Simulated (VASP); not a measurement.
# HSO in VASP: further runs

The runs below take HSO through single point, with PBE+D3(BJ).

Everything below comes from runs of VASP 6.6.1. Logs are shortened: lines on timing, memory, paths and dates and some standing lists are left out, and cuts for length are marked.

## Step 1: The cell of the first run

The cell holds a disordered packing, 30 atoms: a = 8.825 Å, b = 8.825 Å, c = 8.825 Å, α = 90.00°, β = 90.00°, γ = 90.00°.

## Step 2: Single point, PBE+D3(BJ)

INCAR reads:

```
ALGO = Normal ; EDIFF = 1E-7
ENCUT = 520 ; GGA = PE
ISIF = 2 ; ISMEAR = -1
IVDW = 12 ; LASPH = T
LCHARG = F ; LREAL = Auto
LWAVE = F ; NBANDS = 86
NELM = 60 ; PREC = Accurate
SIGMA = 0.05
```

KPOINTS reads:

```
k-points
0
Gamma
  1 1 1
```

POSCAR reads:

```
HSO
1.0
    8.8254360000      0.0000000000      0.0000000000
    0.0000000000      8.8254360000      0.0000000000
    0.0000000000      0.0000000000      8.8254360000
S O H
10 10 10
Direct
    0.0629090733      0.4315254227      0.9640996773
    0.6356739769      0.5280872242      1.0348157304
   -0.0373692586      0.8972474561      0.7093587218
    0.8713110604      0.2823089987      0.3191910292
    0.0794295035      0.8400604797      0.2152641524
    0.6578485188      0.0937404112      0.6910480117
    0.1808069312      0.3494104994      0.4538132734
    0.4104953002      0.6811901418      0.6037095504
    0.2548316027     -0.0409271565      0.9368942226
    0.5305800189      0.9960641038      0.2621626852
    0.2280793833      0.3986771872      1.0022960905
    0.0298115583      0.5885488264      0.9460155850
    0.5357355716      0.6428350962      0.9650854643
    0.6773716335      0.3838110661      0.9573464699
   -0.0724610093      0.7504218488      0.6446706996
    0.0996098096      0.9724958631      0.6407728751
    0.9146403645      0.4094415279      0.2232184336
    0.9034341193      0.1324353834      0.2561913088
   -0.0737753919      0.8018753974      0.1519245055
    0.2185501090      0.7403486921      0.2131679387
    0.6863570253      0.2478857702      0.7260491153
    0.5605728714      0.0936271024      0.8106001788
    0.1618390298      0.4576431125      0.3492065435
    0.3401871590      0.3474389254      0.4625947092
    0.3235194273      0.6734398165      0.4613709736
    0.2836007196      0.7405186554      0.6768050893
    0.3358927536      0.0472724520      1.0348383921
    0.1560489476      0.0724270166      0.8939388377
    0.4545724427      0.9294045076      0.1284582427
    0.3899977293      1.0208674110      0.3308731716
```

Potentials or basis: VASP PAW PBE potentials, release 64 (S, O, H).

Command:

```console
$ cat potpaw_PBE.64/S/POTCAR potpaw_PBE.64/O/POTCAR potpaw_PBE.64/H/POTCAR > POTCAR
$ mpirun -np 1 vasp_gam > vasp.out
```

OUTCAR:

```text
EDIFF = 1E-7
   ENCUT = 520
   GGA = PE
   ISIF = 2
   ISMEAR = -1
   IVDW = 12
   LASPH = T
   LREAL = Auto
   NELM = 60
   PREC = Accurate
 IVDW          = 12

 ion  position               nearest neighbor table
   1  0.063  0.432  0.964-  12 1.43  11 1.52
   2  0.636  0.528  0.035-  13 1.48  14 1.49
   3  0.963  0.897  0.709-  15 1.45  16 1.51
   4  0.871  0.282  0.319-  17 1.46  18 1.46
   5  0.079  0.840  0.215-  19 1.50  20 1.51
   6  0.658  0.094  0.691-  22 1.36  21 1.42
   7  0.181  0.349  0.454-  23 1.34  24 1.41
   8  0.410  0.681  0.604-  26 1.39  25 1.47
   9  0.255  0.959  0.937-  27 1.37  28 1.38
  10  0.531  0.996  0.262-  30 1.40  29 1.48
  11  0.228  0.399  0.002-   1 1.52
  12  0.030  0.589  0.946-   1 1.43
  13  0.536  0.643  0.965-   2 1.48
  14  0.677  0.384  0.957-   2 1.49
  15  0.928  0.750  0.645-   3 1.45
  16  0.100  0.972  0.641-   3 1.51
[... 12 lines left out ...]
  29  0.455  0.929  0.128-  10 1.48
  30  0.390  0.021  0.331-  10 1.40

  LATTYP: Found a simple cubic cell.
 ALAT       =     8.8254360000

  Lattice vectors:

 A1 = (   8.8254360000,   0.0000000000,   0.0000000000)
 A2 = (   0.0000000000,   8.8254360000,   0.0000000000)
 A3 = (   0.0000000000,   0.0000000000,   8.8254360000)

Analysis of symmetry for initial positions (statically):
=====================================================================
 Subroutine PRICEL returns:
 Original cell was already a primitive cell.

 Routine SETGRP: Setting up the symmetry group for a
 simple cubic supercell.

 Subroutine GETGRP returns: Found  1 space group operations
 (whereof  1 operations were pure point group operations)
 out of a pool of 48 trial point group operations.

The static configuration has the point symmetry C_1 .

Analysis of symmetry for dynamics (positions and initial velocities):
=====================================================================
 Subroutine PRICEL returns:
 Original cell was already a primitive cell.

 Routine SETGRP: Setting up the symmetry group for a
 simple cubic supercell.

 Subroutine GETGRP returns: Found  1 space group operations
 (whereof  1 operations were pure point group operations)
 out of a pool of 48 trial point group operations.
[... 132 lines left out ...]
   NELM   =     60;   NELMIN=  2; NELMDL= -5     # of ELM steps
   EDIFF  = 0.1E-06   stopping-criterion for ELM
   LREAL  =      T    real-space projection
   EDIFFG = 0.1E-05   stopping-criterion for IOM
   NSW    =      0    number of steps for IOM
   IBRION =     -1    ionic relax: 0-MD 1-quasi-New 2-CG
   NFREE  =      0    steps in history (QN), initial steepest desc. (CG)
   ISIF   =      2    stress and relaxation
   ISYM   =      2    0-nonsym 1-usesym 2-fastsym
   POTIM  = 0.5000    time-step for ionic-motion
   TEBEG  =    0.0;   TEEND  =   0.0 temperature during run
   PSTRESS=    0.0 pullay stress
   NELECT =     130.0000    total number of electrons
   NUPDOWN=      -1.0000    fix difference up-down
   EMIN   =  10.00;   EMAX   =-10.00  energy-range for DOS
   EFERMI =   0.00;   METHOD = LEGACY
   ISMEAR =    -1;   SIGMA  =   0.05  broadening in eV -4-tet -1-fermi 0-gaus
   EFERMI_NEDOS =   21; number of points for ismear=-14 and -15
   IALGO  =     38    algorithm
   IMIX   =      4    mixing-type and parameters
     AMIX     =   0.40;   BMIX     =  1.00
     AMIX_MAG =   1.60;   BMIX_MAG =  1.00
  volume/ion in A,a.u.               =      22.91       154.63
  Fermi-wavevector in a.u.,A,eV,Ry     =   0.939694  1.775764 12.014281  0.883025
  Thomas-Fermi vector in A             =   2.067032
   LORBIT       =      0    0 simple, 1 ext, 2 COOP (PROOUT), +10 PAW based schemes
   GGA     = PE    functional components
   LHFCALC =     F    Hartree Fock is set to
   AEXX    =    0.0000 exact exchange contribution
   IVDW    =    12    specifies the selected vdW correction
   LEPSILON=     F    determine dielectric tensor
   LRPA    =     F    only Hartree local field effects (RPA)
 non-spin polarized calculation
  energy-cutoff  :      520.00
  volume of cell :      687.40
 maximum number of plane-waves:      9307
 NGX is ok and might be reduce to    70
   NGX = 33   NGY = 33   NGZ = 33

 number of electron     130.0000005 magnetization

 Free energy of the ion-electron system (eV)
  ---------------------------------------------------
  ext. energy  EPLUGINS =         0.00000000
  ---------------------------------------------------
  free energy    TOTEN  =      -140.27819665 eV

  energy without entropy =     -140.27767420  energy(sigma->0) =     -140.27793542

 E-fermi :  -1.2118     XC(G=0):  -6.2634

 val. band max:       -1.6200045826   @ k =   0.0000   0.0000   0.0000
 cond. band min:      -0.8033606901   @ k =   0.0000   0.0000   0.0000
 fundamental gap:      0.8166438925
 Fermi energy:        -1.2117953265

 k-point     1 :       0.0000    0.0000    0.0000
  band No.  band energies     occupation
      1     -24.8876      2.00000
      2     -24.2558      2.00000
      3     -24.1770      2.00000
      4     -24.1365      2.00000
      5     -23.4135      2.00000
      6     -22.3790      2.00000
[... 69 lines left out ...]
     76       3.1397      0.00000
     77       3.3660      0.00000
 [bands above 77 left out]

------------------------ aborting loop because EDIFF is reached ----------------------------------------

 Edisp (eV)   -1.94477

 E8    (eV) :    -0.5711

  FORCE on cell =-STRESS in cart. coord.  units (eV):
  Direction    XX          YY          ZZ          XY          YZ          ZX
  --------------------------------------------------------------------------------------
  -------------------------------------------------------------------------------------
  Total     -20.14662    -5.98851    -5.92481     3.14779    -2.88338    -1.43464
  in kB     -46.95744   -13.95793   -13.80946     7.33683    -6.72054    -3.34383
  external pressure =      -24.91 kB  Pullay stress =        0.00 kB

 VOLUME and BASIS-vectors are now :
 -----------------------------------------------------------------------------
  energy-cutoff  :      520.00
  volume of cell :      687.40
      direct lattice vectors                 reciprocal lattice vectors
     8.825436000  0.000000000  0.000000000     0.113308850  0.000000000  0.000000000
     0.000000000  8.825436000  0.000000000     0.000000000  0.113308850  0.000000000
     0.000000000  0.000000000  8.825436000     0.000000000  0.000000000  0.113308850

 POSITION                                       TOTAL-FORCE (eV/Angst)
 -----------------------------------------------------------------------------------
      0.55520      3.80840      8.50860         3.829164     -1.459215      0.548038
      5.61010      4.66060      0.30726        -0.428474     -0.195812     -0.752439
      8.49564      7.91860      6.26040         1.933762      0.444579     -0.878474
      7.68970      2.49150      2.81700         0.538401     -1.165937     -0.705322
      0.70100      7.41390      1.89980         0.071334     -0.552066     -0.552309
      5.80580      0.82730      6.09880        -0.156630      1.566263      0.334532
[... 22 lines left out ...]
      4.01180      8.20240      1.13370         1.340695      0.735095      2.113021
      3.44190      0.18416      2.92010         0.947793     -0.211884     -0.409247
 -----------------------------------------------------------------------------------
    total drift:                               -0.000362     -0.007540      0.004116

  FREE ENERGIE OF THE ION-ELECTRON SYSTEM (eV)
  ---------------------------------------------------
  free  energy   TOTEN  =      -142.2229646423 eV

  energy  without entropy=     -142.2224421917  energy(sigma->0) =     -142.22270342
```

OSZICAR:

```text
N       E                     dE             d eps       ncg     rms          rms(c)
DAV:   1     0.122948682260E+04    0.12295E+04   -0.63411E+04   172   0.134E+03
DAV:   2     0.342254216454E+01   -0.12261E+04   -0.11659E+04   240   0.292E+02
DAV:   3    -0.152010729281E+03   -0.15543E+03   -0.15414E+03   216   0.117E+02
[... 11 lines left out ...]
DAV:  15    -0.140278216317E+03    0.16951E-04   -0.88045E-05   208   0.351E-02    0.241E-02
DAV:  16    -0.140278199979E+03    0.16337E-04   -0.24038E-05   192   0.219E-02    0.135E-02
DAV:  17    -0.140278196752E+03    0.32268E-05   -0.12134E-05   224   0.125E-02    0.597E-03
DAV:  18    -0.140278196703E+03    0.49571E-07   -0.12589E-06   208   0.453E-03    0.531E-03
DAV:  19    -0.140278196649E+03    0.53589E-07   -0.22970E-07   144   0.224E-03
   1 F= -.14222296E+03 E0= -.14222270E+03  d E =-.522451E-03
```

Wall time 79 s (1 thread of Intel Xeon 6975P-C (Granite Rapids), shared host); peak memory 0.67 GiB.

What came out:

```yaml
Free_energy: -142.2230 eV
Pressure: -2.5 GPa
Largest_force: 4.134 eV/Å
Dispersion_energy_per_atom: -0.065 eV
```

Forces in eV/Å, atoms in the order of the input:
```
S    3.829 -1.459  0.548
S   -0.428 -0.196 -0.752
S    1.934  0.445 -0.878
S    0.538 -1.166 -0.705
S    0.071 -0.552 -0.552
S   -0.157  1.566  0.335
S    0.912 -0.414  0.635
S   -1.958  0.294 -1.443
S   -0.494  0.818 -0.297
S   -1.893 -0.665 -1.303
O   -2.932  0.091 -0.575
O   -0.687  1.194 -0.415
O    1.033 -1.340  0.259
O   -0.700  1.753  0.428
O   -0.390 -0.061 -0.013
O   -1.838 -0.533  0.709
O   -0.305  0.410  0.294
O   -0.400  0.662  0.550
O    2.430 -0.200  0.822
O   -2.579  0.466  0.124
H   -0.046 -1.285 -0.364
H    0.094 -0.292 -0.163
H    0.468  0.230 -0.174
H   -1.289  0.189 -0.281
H    1.255  0.201  1.849
H    0.886 -0.432 -0.429
H   -0.389  0.095 -0.173
H    0.747 -0.344  0.263
H    1.341  0.735  2.113
H    0.948 -0.212 -0.409
```

Stress tensor (GPa, compression positive):
```
-4.70  0.73 -0.33
 0.73 -1.40 -0.67
-0.33 -0.67 -1.38
```

Levels at points of the mesh, in eV from the Fermi level:
```tsv
k point	band 63	band 64	band 65	band 66	band 67	band 68
(0.00, 0.00, 0.00)	-1.32	-1.01	-0.41	0.41	0.68	0.86
```

Caveat: the k points lie up to 0.71 Å⁻¹ apart; the atoms stand as in a frame of molecular dynamics.

## Step 3: Single point, PBE+D3(BJ)

This run uses another cell than the first one, of 23.71 Å³/atom.

INCAR reads:

```
PREC     = Accurate       # precision mode
ENCUT    = 520            # plane-wave cutoff, eV
EDIFF    = 1E-6           # SCF threshold, eV
ISMEAR   = -1             # smearing method
SIGMA    = 0.05           # smearing width, eV
LREAL    = Auto         
LASPH    = T              # aspherical terms in the spheres
NELM     = 100            # most SCF steps
ALGO     = Normal         # electronic algorithm
ISIF     = 2              # what is computed and relaxed
LWAVE    = F              # write WAVECAR
LCHARG   = F              # write CHGCAR
GGA      = PE             # functional
IVDW     = 12             # dispersion correction
NBANDS   = 86             # bands
```

KPOINTS reads:

```
Automatic mesh
0
Gamma
  1 1 1
```

POSCAR reads:

```
HSO
1.0
    8.9268790000      0.0000000000      0.0000000000
    0.0000000000      8.9268790000      0.0000000000
    0.0000000000      0.0000000000      8.9268790000
S O H
10 10 10
Direct
    0.0594832752      0.4562624855      0.9638867067
    0.6249552615      0.5171572282      1.0404532200
   -0.0203206518      0.9024094535      0.7059914221
    0.8798259728      0.2726596832      0.3051570431
    0.0928319965      0.8274112375      0.2306853269
    0.6459592429      0.0979513669      0.6917087148
    0.1512510699      0.3359516803      0.4319874841
    0.4048447391      0.6709399780      0.6311052273
    0.2350877614     -0.0450773445      0.9118976520
    0.5449384942      0.9997110972      0.2558789024
    0.2100510156      0.3931273181      0.9770155953
    0.0498718533      0.6120168090      0.9396341095
    0.5346213385      0.6331776201      0.9490438932
    0.6679826174      0.3647299353      1.0025564366
   -0.0679744847      0.7507775114      0.6480204336
    0.1202884009      0.9811939873      0.6405486173
    0.8972900831      0.4154531500      0.2105551111
    0.9111695140      0.1198179117      0.2442959068
   -0.0562234573      0.7926846550      0.1656233942
    0.2000811258      0.7034485401      0.2455729488
    0.6682962769      0.2435677688      0.7062826773
    0.5614168177      0.0891352958      0.8123443815
    0.1935278836      0.4534619546      0.3428185819
    0.2894852725      0.3418776036      0.4900032811
    0.3637329463      0.7156700567      0.4972734592
    0.2710577795      0.7036837847      0.6955846495
    0.2857325612     -0.0124455591      1.0536941298
    0.1411355525      0.0658572834      0.9264380082
    0.4964893105      0.9059157181      0.1647048201
    0.4206173289      0.9710224592      0.3314708310
```

Potentials or basis: VASP PAW PBE potentials, release 64 (S, O, H).

Command:

```console
$ cat potpaw_PBE.64/S/POTCAR potpaw_PBE.64/O/POTCAR potpaw_PBE.64/H/POTCAR > POTCAR
$ mpirun -np 1 vasp_gam > vasp.out
```

Run time: 81 s. Hardware: 1 thread of Intel Xeon 6975P-C (Granite Rapids), shared host; peak memory 0.67 GiB.

Results (log left out):

| Item | Value |
| --- | --- |
| Free energy | -141.9089 eV |
| Pressure | -1.1 GPa |
| Largest force | 4.091 eV/Å |
| Dispersion energy per atom | -0.063 eV |

Forces in eV/Å, atoms in the order of the input:
```
S    0.911 -2.489 -0.277
S   -1.529  3.047 -0.346
S    1.471 -0.755 -1.653
S    0.278  0.434 -1.914
S   -1.437 -0.895 -0.872
S    0.362 -0.754 -1.043
S    0.666  0.819 -0.161
S    0.322 -0.364  0.967
S    1.095 -0.563  0.888
S    1.183  2.035  1.866
O   -0.415 -0.030  0.187
O   -0.302  2.289 -0.413
O    1.991 -3.295  1.386
O   -0.733  0.358 -1.118
O    1.066  2.499  0.571
O   -2.970 -1.713  0.541
O   -0.178 -2.940  1.767
O   -0.377  2.409  0.336
O    1.640  0.391  0.995
O   -0.361  0.418  0.098
H    0.095  0.719  0.216
H   -0.476  0.006  0.743
H   -0.542 -0.263  0.100
H    0.322 -0.362  0.455
H   -0.467  0.343 -0.892
H    0.204 -0.086 -0.233
H    0.101 -0.151 -0.335
H   -0.738  1.020 -0.064
H   -0.710 -2.309 -2.550
H   -0.473  0.178  0.754
```

Stress tensor (GPa, compression positive):
```
-1.45 -0.25  0.36
-0.25 -2.29  1.05
 0.36  1.05  0.50
```

Levels at points of the mesh, in eV from the Fermi level:
| k point | band 61 | band 62 | band 63 | band 64 | band 65 | band 66 | band 67 | band 68 | band 69 | band 70 |
| --- | --- | --- | --- | --- | --- | --- | --- | --- | --- | --- |
| (0.00, 0.00, 0.00) | -1.41 | -1.25 | -1.06 | -0.92 | -0.54 | 0.54 | 0.82 | 0.85 | 1.20 | 1.65 |

Caveat: the k points lie up to 0.70 Å⁻¹ apart; the atoms stand as in a frame of molecular dynamics.

(Continued in part 2 of 2.)
